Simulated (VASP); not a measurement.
Crystal: InGaAs2.

```
CELL_PARAMETERS angstrom
-5.88176 5.88176 0.00000
-5.88521 -0.00345 5.87365
0.00345 5.88521 5.87365
ATOMIC_POSITIONS crystal
In 0.99930 0.00070 0.00070
In 0.49930 0.00070 0.00070
In 0.00003 0.49896 0.00097
In 0.50003 0.00097 0.49896
Ga 0.00015 0.00000 0.49969
Ga 0.50015 0.49969 0.00000
Ga 0.99988 0.50012 0.50012
Ga 0.49988 0.50012 0.50012
As 0.88477 0.86520 0.38493
As 0.36510 0.86520 0.38493
As 0.87044 0.37027 0.38884
As 0.88031 0.88010 0.85927
As 0.37044 0.38884 0.37027
As 0.38031 0.85927 0.88010
As 0.86510 0.38493 0.86520
As 0.38477 0.38493 0.86520
```

Base run:

- Program: VASP 6.6.1
- Functional: r2SCAN
- Potentials or basis: VASP PAW PBE potentials, release 64 (In_d, Ga_d, As)
- Cutoff: 520 eV
- k mesh: 6 × 6 × 6
- Occupations: gaussian, width 0.03 eV
- Spin: no spin polarisation

Its results: band gap on the k mesh 0.22 eV; pressure 0.4 GPa; largest force 0.035 eV/Å.

Task: The run is repeated on the same cell with these changes: functional from r2SCAN to PBEsol. What comes out?

Result: Band gap on the k mesh 0.02 eV; pressure 0.0 GPa; largest force 0.003 eV/Å.

Caveats: the PAW data sets were made with another functional, which shifts forces and pressure a little; spin-orbit coupling is left out, which moves the levels of the heavy elements.

Wall times with 16 atoms in the input: PBEsol band structure, 12 min; r2SCAN band structure, 39 min. They ran on 4 MPI ranks of Intel Xeon Platinum 8488C (Sapphire Rapids). Launch command: `mpirun -np 4 vasp_std > vasp.out`. This isn't a like-for-like benchmark. The hosts were shared with other jobs.
